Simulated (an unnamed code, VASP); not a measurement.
## HfMg3Cu in VASP and in the unnamed code

```
CELL_PARAMETERS angstrom
3.65171 0.00000 0.00000
0.00000 3.65171 0.00000
0.00000 0.00000 8.30439
ATOMIC_POSITIONS crystal
Mg 0.50000 0.50000 0.50000
Mg 0.00000 0.00000 0.29812
Mg 0.00000 0.00000 0.70188
Hf 0.50000 0.50000 0.00000
Cu 0.00000 0.00000 0.00000
```

Alike in both runs: functional PBE; k mesh 6 × 6 × 2; occupations gaussian, width 0.1 eV; no spin polarisation.

The unnamed code relaxed the structure, and its values are those at the end. VASP's run is a single point on that final structure, the one shown.

|  | VASP | unnamed code |
| --- | --- | --- |
| version | VASP 6.6.1 | unnamed code |
| potentials or method | VASP PAW PBE potentials, release 64 (Mg, Hf_pv, Cu) | scalar-relativistic, plane waves, PAW |
| plane-wave cutoff (eV) | 520 | 420 |
| valence electrons in the cell | 27 | 75 |

The unnamed code gave:

| Property | Result |
| --- | --- |
| gap on the k mesh at the Fermi level (eV) | none |
| pressure (GPa) | 0.0 |

Q: Estimate VASP's values.

A: gap on the k mesh at the Fermi level (eV): none; pressure (GPa): -0.3.

A gap of «none» marks a metal or a gap that the smearing closes. The functional is the same, so the differences come from potentials, cutoffs and numerics. VASP's potentials hold 27 valence electrons a cell and the unnamed code's 75, so a difference there can come from the potentials and not from the codes.

The k mesh is coarse, so the values compare programs but aren't converged. Neither program's run includes spin-orbit coupling.

How long it took:

|  | VASP | unnamed code |
| --- | --- | --- |
| wall time | not given | 22 s |
| run on | 1 core | 1 thread |
| processor | Intel Xeon Platinum 8488C (Sapphire Rapids) | Intel Xeon at 2.7 GHz |
| launch command | `mpirun -np 1 vasp_std > vasp.out` | `dft run input.yaml --threads 1 --pin off --max-ram 2560MiB --backend cpu --events-out ev --progress --plain --runs-dir out` |

Each run was timed once on a host shared with other jobs, which can slow it. The unnamed code's time covers its whole relaxation, of 4 steps. The unnamed code was a development build. These times show the scale of the cost.
